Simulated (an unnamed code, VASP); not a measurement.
**AlH4 in VASP and in the unnamed code**

The input INCAR:

```
SYSTEM = AlH4
PREC     = Accurate       ! precision mode
ENCUT    = 600            ! plane-wave cutoff, eV
EDIFF    = 1E-6           ! SCF threshold, eV
ISMEAR   = 0              ! smearing method
SIGMA    = 0.1            ! smearing width, eV
LREAL    = .FALSE.        ! projectors in reciprocal space
LASPH    = .TRUE.         ! aspherical terms in the spheres
NELM     = 100            ! most SCF steps
ALGO     = Normal         ! electronic algorithm
ISIF     = 3              ! what is computed and relaxed
LWAVE    = .FALSE.        ! write WAVECAR
LCHARG   = .FALSE.        ! write CHGCAR
GGA      = PE             ! functional
IBRION   = 2              ! ionic algorithm
NSW      = 90             ! ionic steps
EDIFFG   = -0.04          ! ionic threshold
```

File KPOINTS:

```
regular mesh
0
G
  6 6 6
  0 0 0
```

File POSCAR:

```
AlH4
1.0
    3.2053692100      0.0000000000      0.0000000000
   -1.6026846100      2.7759311700      0.0000000000
    0.0000000000      0.0000000000      3.1942538500
Al H
1 4
Direct
    0.0000000000      0.0000000000      0.0000000000
    0.3333333300      0.6666666700      0.0000000000
    0.6666666700      0.3333333300      0.0000000000
    0.0000000000      0.0000000000      0.3490547300
    0.0000000000      0.0000000000      0.6509452700
```

Input for the unnamed code:

```yaml
crystal:
  lattice:
    - [3.20536921, 0.0, 0.0]
    - [-1.60268461, 2.77593117, 0.0]
    - [0.0, 0.0, 3.19425385]
  atoms:
    - { symbol: Al, position: [0.0, 0.0, 0.0] }
    - { symbol: H, position: [0.33333333, 0.66666667, 0.0] }
    - { symbol: H, position: [0.66666667, 0.33333333, 0.0] }
    - { symbol: H, position: [0.0, 0.0, 0.34905473] }
    - { symbol: H, position: [0.0, 0.0, 0.65094527] }
basis:
  ecutwfc: 420
kpoints:
  mp_grid: { grid: [6, 6, 6] }
hamiltonian:
  xc: pbe
scf:
  occupations: { method: gaussian, width: 0.1 }
  lower_state_search: "off"
output:
  forces: true
  stress: true
  eigenvalues: true
relax:
  adjacent_minimum: "off"
  f_tol: 0.04
  max_steps: 70
  cell: { stress_tol: 0.4 }
```

Alike in both runs: task relaxation of cell and atoms; functional PBE; k mesh 6 × 6 × 6; occupations gaussian, width 0.1 eV; no spin polarisation.

|  | VASP | unnamed code |
| --- | --- | --- |
| version | VASP 6.6.1 | unnamed code |
| potentials or method | VASP PAW PBE potentials, release 64 (Al, H), cutoff 600 eV | scalar-relativistic, plane waves, PAW |
| valence electrons in the cell | 7 | 7 |

VASP gave:

| Item | Value |
| --- | --- |
| gap on the k mesh at the Fermi level, each at its own relaxed structure (eV) | none |
| relaxed volume (Å³/atom) | 8.72 |
| relaxed cell length with the largest relative difference (Å) | 4.565 |

Question: What did the unnamed code give for the same quantities?

Answer: gap on the k mesh at the Fermi level, each at its own relaxed structure (eV): none; relaxed volume (Å³/atom): 8.78; relaxed cell length with the largest relative difference (Å): 4.593.

A gap of «none» marks a metal or a gap that the smearing closes.

The k mesh is coarse, so the values compare programs but aren't converged. Noted on VASP's run: the volume moved by over 15 %.

How long it took:

- unnamed code: 16 s of wall time on 1 thread of an Intel Xeon at 2.7 GHz, started by `dft run input.yaml --threads 1 --pin off --max-ram 2560MiB --backend cpu --events-out ev --progress --plain --runs-dir out`.

Each time is that of a single run on a host shared with other jobs, which can slow it. The unnamed code's time covers its whole relaxation, of 13 steps. The unnamed code was a development build.
